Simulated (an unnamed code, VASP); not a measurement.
**One calculation of NbSi2, two programs**

The input INCAR:

```
SYSTEM = NbSi2
  PREC = Accurate
  ENCUT = 520
  EDIFF = 1E-7
  ISMEAR = 0
  SIGMA = 0.05
  LREAL = .False.
  LASPH = .True.
  NELM = 80
  ALGO = Fast
  ISIF = 2
  LWAVE = .False.
  LCHARG = .False.
  GGA = PE
  NBANDS = 42
```

Contents of KPOINTS:

```
regular mesh
0
Gamma
  9 9 6
  0 0 0
```

Contents of POSCAR:

```
NbSi2
1.0
    4.8190000000      0.0000000000      0.0000000000
   -2.4095000000      4.1733764208      0.0000000000
    0.0000000000      0.0000000000      6.5920000000
Nb Si
3 6
Direct
    0.5000000000      0.0000000000      0.5000000000
    0.5000000000      0.5000000000      0.8333333333
    0.0000000000      0.5000000000      0.1666666667
    0.1599000000      0.3198000000      0.5000000000
    0.8401000000      0.1599000000      0.8333333333
    0.6802000000      0.8401000000      0.1666666667
    0.8401000000      0.6802000000      0.5151699029
    0.1599000000      0.8401000000      0.8333333333
    0.3198000000      0.1599000000      0.1666666667
```

Input for the unnamed code:

```yaml
crystal:
  lattice:
    - [4.819, 0.0, 0.0]
    - [-2.4095, 4.1733764208, 0.0]
    - [0.0, 0.0, 6.592]
  atoms:
    - { symbol: Nb, position: [0.5, 0.0, 0.5] }
    - { symbol: Nb, position: [0.5, 0.5, 0.8333333333] }
    - { symbol: Nb, position: [0.0, 0.5, 0.1666666667] }
    - { symbol: Si, position: [0.1599, 0.3198, 0.5] }
    - { symbol: Si, position: [0.8401, 0.1599, 0.8333333333] }
    - { symbol: Si, position: [0.6802, 0.8401, 0.1666666667] }
    - { symbol: Si, position: [0.8401, 0.6802, 0.5151699029] }
    - { symbol: Si, position: [0.1599, 0.8401, 0.8333333333] }
    - { symbol: Si, position: [0.3198, 0.1599, 0.1666666667] }
basis:
  ecutwfc: 420
  fft_grid_basis: typed
kpoints:
  mp_grid: { grid: [9, 9, 6] }
hamiltonian:
  xc: pbe
  pseudopotentials: { kind: paw }
scf:
  occupations: { method: gaussian, width: 0.05 }
output:
  forces: true
  stress: true
  eigenvalues: true
  bader: true
  write_density: true
  volumetric_format: npy
```

Alike in both runs: task single point; functional PBE; k mesh 9 × 9 × 6; occupations gaussian, width 0.05 eV; no spin polarisation.

|  | VASP | unnamed code |
| --- | --- | --- |
| version | VASP 6.6.1 | unnamed code |
| potentials or method | VASP PAW PBE potentials, release 64 (Nb_sv, Si) | scalar-relativistic, plane waves, PAW |
| plane-wave cutoff (eV) | 520 | 420 |
| valence electrons in the cell | 63 | 63 |

|  | VASP | unnamed code | unnamed code less VASP |
| --- | --- | --- | --- |
| gap on the k mesh at the Fermi level (eV) | none | none | - |
| pressure (GPa) | 0.2 | 0.4 | +0.24 |
| traceless stress, the component that is largest in VASP (GPa) | 1.30 | 1.33 | +0.026 |
| rms of the force components (eV/Å) | 0.254 | 0.255 | +0.0006 |

Atom by atom the forces differ by 0.001 eV/Å (rms over components). A gap of «none» marks a metal or a gap that the smearing closes.

Time and hardware:

|  | unnamed code | VASP |
| --- | --- | --- |
| wall time | 174 s | not given |
| run on | 2 threads | 1 core |
| processor | Arm Neoverse N1 | virtual AMD Turin |
| launch command | `dft run input.yaml --threads 2 --pin off --max-ram 4096MiB --backend cpu --events-out ev --progress --plain --runs-dir out` | `mpirun -np 1 vasp_std > vasp.out` |

Each time is that of a single run on a host shared with other jobs, which can slow it. A time includes anything else that the run computed. The unnamed code was a development build.
